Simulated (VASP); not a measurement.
# C (I4_1/amd) in VASP: notebook, part 2 of 2

VASP 6.6.1. The steps go on from the part before.

**3. Single point, LDA (strained cell)**

File INCAR:

```
SYSTEM = C
PREC = Accurate
ENCUT = 600
EDIFF = 1E-6
ISMEAR = 0
SIGMA = 0.02
LREAL = .False.
LASPH = .True.
NELM = 120
ALGO = Normal
ISIF = 2
LWAVE = .False.
LCHARG = .False.
NBANDS = 11
GGA_COMPAT = .False.
```

File KPOINTS:

```
regular mesh
0
Gamma
  10 10 10
  0 0 0
```

File POSCAR:

```
C
1.0
    0.0000000000      1.7834049187      1.7610041723
    1.7834049187      0.0000000000      1.7610041723
    1.7834049187      1.7834049187      0.0000000000
C
2
Direct
    0.0000000000      0.0000000000      0.0000000000
    0.2500000000      0.2500000000      0.2500000000
```

Potentials or basis: VASP PAW LDA potentials, release 64 (C).

Started as:

```sh
> cat potpaw_LDA.64/C/POTCAR > POTCAR
> mpirun -np 1 vasp_std > vasp.out
```

OUTCAR:

```text
SYSTEM = C
   PREC = Accurate
   ENCUT = 600
   EDIFF = 1E-6
   ISMEAR = 0
   LREAL = .False.
   LASPH = .True.
   NELM = 120
   ISIF = 2

 ion  position               nearest neighbor table
   1  0.000  0.000  0.000-   2 1.54   2 1.54   2 1.54   2 1.54
   2  0.250  0.250  0.250-   1 1.54   1 1.54   1 1.54   1 1.54

  LATTYP: Found a body centered tetragonal cell.
 ALAT       =     2.5221154232
 C/A-ratio  =     1.3964501038

  Lattice vectors:

 A1 = (   0.0000000000,  -1.7834049187,  -1.7610041723)
 A2 = (   0.0000000000,   1.7834049187,  -1.7610041723)
 A3 = (   1.7834049187,   0.0000000000,   1.7610041723)

Analysis of symmetry for initial positions (statically):
=====================================================================
 Subroutine PRICEL returns:
 Original cell was already a primitive cell.

 Routine SETGRP: Setting up the symmetry group for a
 body centered tetragonal supercell.

 Subroutine GETGRP returns: Found 16 space group operations
 (whereof  8 operations were pure point group operations)
 out of a pool of 16 trial point group operations.

The static configuration has the point symmetry D_2d.
[... 174 lines left out ...]
      3       9.8441      2.00000
      4      10.0335      2.00000
      5      15.3839      0.00000
      6      15.5385      0.00000
      7      15.5385      0.00000
      8      23.7491      0.00000
      9      29.0792      0.00000
     10      36.3450      0.00000
     11      36.9868      0.00000
[... 309 lines left out ...]
 k-point    24 :       0.4000    0.3000    0.0000
  band No.  band energies     occupation
      1      -6.8783      2.00000
      2       2.0240      2.00000
      3       3.8525      2.00000
      4       4.3774      2.00000
      5      14.5005      0.00000
      6      17.7494      0.00000
      7      24.0130      0.00000
      8      24.1216      0.00000
      9      31.8674      0.00000
     10      32.7578      0.00000
     11      40.6544      0.00000

 [... further k-points ...]

------------------------ aborting loop because EDIFF is reached ----------------------------------------

  FORCE on cell =-STRESS in cart. coord.  units (eV):
  Direction    XX          YY          ZZ          XY          YZ          ZX
  --------------------------------------------------------------------------------------
  -------------------------------------------------------------------------------------
  Total       -0.7570710     -0.7570710      0.0613254      0.0000000     -0.0000000     -0.0000000
  in kB     -108.2821603   -108.2821603      8.7712339      0.0000000     -0.0000000     -0.0000000
  external PRESSURE =     -69.2643622 kB  Pullay stress =       0.0000000 kB

 VOLUME and BASIS-vectors are now :
 -----------------------------------------------------------------------------
  energy-cutoff  :      600.00
  volume of cell :       11.20
      direct lattice vectors                 reciprocal lattice vectors
     0.000000000  1.783404919  1.761004172    -0.280362578  0.280362578  0.283928913
     1.783404919  0.000000000  1.761004172     0.280362578 -0.280362578  0.283928913
     1.783404919  1.783404919  0.000000000     0.280362578  0.280362578 -0.283928913

 POSITION                                       TOTAL-FORCE (eV/Angst)
 -----------------------------------------------------------------------------------
      0.00000      0.00000      0.00000        -0.000000     -0.000000      0.000000
      0.89170      0.89170      0.88050         0.000000      0.000000      0.000000
 -----------------------------------------------------------------------------------
    total drift:                                0.000000      0.000000      0.000000

  FREE ENERGIE OF THE ION-ELECTRON SYSTEM (eV)
  ---------------------------------------------------
  free  energy   TOTEN  =       -20.2458291553 eV

  energy  without entropy=      -20.2458291553  energy(sigma->0) =      -20.24582916
```

It took 7.3 s on 1 thread of Intel Xeon 8481C, shared host; peak memory 0.12 GiB.

Results:

```
Free energy            : -20.2458 eV
Pressure               : -6.9 GPa
Band gap on the k mesh : 3.83 eV (least direct gap 5.35 eV)
```

Caveat: the cell differs from its parent crystal (strained cell); the stress differs along the axes, from -11 to 1 GPa. A k mesh can miss the band edges.

**4. Single point, LDA (strained cell)**

File INCAR:

```
  ALGO = Normal
  EDIFF = 1E-6
  ENCUT = 600
  GGA_COMPAT = False
  ISIF = 2
  ISMEAR = 0
  LASPH = True
  LCHARG = False
  LREAL = False
  LWAVE = False
  NBANDS = 11
  NELM = 120
  PREC = Accurate
  SIGMA = 0.02
```

File KPOINTS:

```
k-points
0
Gamma
  10 10 10
```

File POSCAR:

```
C
1.0
    0.0000000000      1.7834049187      1.7611668773
    1.7834049187      0.0000000000      1.7611668773
    1.7834049187      1.7834049187      0.0000000000
C
2
Direct
    0.0000000000      0.0000000000      0.0000000000
    0.2500000000      0.2500000000      0.2500000000
```

Started as:

```sh
> cat potpaw_LDA.64/C/POTCAR > POTCAR
> mpirun -np 1 vasp_std > vasp.out
```

It took 9.2 s on 1 thread of Intel Xeon 8481C, shared host; peak memory 0.12 GiB.

The run converged. Its results:

```
Free energy            : -20.2458 eV
Pressure               : -7.0 GPa
Band gap on the k mesh : 3.84 eV (least direct gap 5.35 eV)
```

Stress tensor (GPa, compression positive):
```
-10.84   0.00   0.00
  0.00 -10.84   0.00
  0.00   0.00   0.78
```

Levels at points of the mesh, in eV from the valence-band top:
| k point | band 1 | band 2 | band 3 | band 4 | band 5 | band 6 | band 7 | band 8 | band 9 |
| --- | --- | --- | --- | --- | --- | --- | --- | --- | --- |
| (0.00, 0.00, 0.00) | -21.61 | -0.19 | -0.19 | 0.00 | 5.35 | 5.51 | 5.51 | 13.71 | 19.05 |
| (0.50, 0.00, 0.00) | -15.70 | -13.62 | -3.06 | -2.83 | 8.25 | 8.29 | 9.13 | 15.39 | 21.57 |
| (0.50, 0.50, 0.00) | -12.69 | -12.69 | -6.62 | -6.62 | 4.41 | 4.41 | 16.73 | 16.73 | 23.15 |
| (0.50, 0.00, 0.50) | -12.89 | -12.89 | -6.43 | -6.43 | 4.71 | 4.71 | 16.66 | 16.66 | 22.96 |

Caveat: the cell differs from its parent crystal (strained cell); the stress differs along the axes, from -11 to 1 GPa. A k mesh can miss the band edges.

**5. Single point, LDA**

This run uses another cell than the first one, of 5.60 Å³/atom.

File INCAR:

```
  ALGO = Normal
  EDIFF = 1E-6
  ENCUT = 600
  GGA = CA
  GGA_COMPAT = False
  ISIF = 2
  ISMEAR = 0
  LASPH = True
  LCHARG = True
  LELF = True
  LREAL = False
  LVHAR = True
  LWAVE = False
  NBANDS = 11
  NELM = 120
  PREC = Accurate
  SIGMA = 0.01
```

KPOINTS is that of step 4.

File POSCAR:

```
C
1.0
    0.0000000000      1.7834049187      1.7610041723
    1.7834049187      0.0000000000      1.7610041723
    1.7834049187      1.7834049187      0.0000000000
C
2
Direct
    0.0000000000      0.0000000000      0.0000000000
    0.2500000000      0.2500000000      0.2500000000
```

Started as:

```sh
> cat potpaw_LDA.64/C/POTCAR > POTCAR
> mpirun -np 1 vasp_std > vasp.out
```

Wall time 8.1 s (1 thread of Intel Xeon (Emerald Rapids), shared host); peak memory 0.12 GiB.

The run converged. Its results:

```yaml
Free_energy: -20.2458 eV
Pressure: -6.9 GPa
Band_gap_on_the_k_mesh: 3.83 eV (least direct gap 5.35 eV)
```

Stress tensor (GPa, compression positive):
```
-10.83   0.00   0.00
  0.00 -10.83   0.00
  0.00   0.00   0.88
```

Levels at points of the mesh, in eV from the valence-band top:
| k point | band 1 | band 2 | band 3 | band 4 | band 5 | band 6 | band 7 | band 8 | band 9 |
| --- | --- | --- | --- | --- | --- | --- | --- | --- | --- |
| (0.00, 0.00, 0.00) | -21.61 | -0.19 | -0.19 | 0.00 | 5.35 | 5.51 | 5.51 | 13.72 | 19.05 |
| (0.50, 0.00, 0.00) | -15.70 | -13.63 | -3.06 | -2.83 | 8.25 | 8.29 | 9.13 | 15.39 | 21.57 |
| (0.50, 0.50, 0.00) | -12.69 | -12.69 | -6.62 | -6.62 | 4.41 | 4.41 | 16.73 | 16.73 | 23.15 |
| (0.50, 0.00, 0.50) | -12.89 | -12.89 | -6.43 | -6.43 | 4.71 | 4.71 | 16.66 | 16.66 | 22.96 |

Caveat: the stress differs along the axes, from -11 to 1 GPa.

**6. Summary**

```csv
cell,smearing,gap on the mesh (eV),pressure (GPa)
"a = 2.532, b = 2.532, c = 2.522 Å, angles 60.1, 60.1, 59.8°, 2 atoms",gaussian 0.02 eV,4.02,-15.5
"a = 2.506, b = 2.506, c = 2.522 Å, angles 59.8, 59.8, 60.4°, 2 atoms",gaussian 0.02 eV,3.84,-7.0
"a = 2.506, b = 2.506, c = 2.522 Å, angles 59.8, 59.8, 60.4°, 2 atoms",gaussian 0.01 eV,3.83,-6.9
```

Alike in all rows: task single point; level LDA; potentials or basis VASP PAW LDA potentials, release 64 (C); no spin polarisation; k mesh 10 × 10 × 10; cutoff (eV) 600.

Caveats: the stress differs along the axes, from -11 to 1 GPa (at least some runs); the stress differs along the axes, from -20 to -13 GPa (at least some runs).

Absolute energies hang on the potentials; compare differences alone.
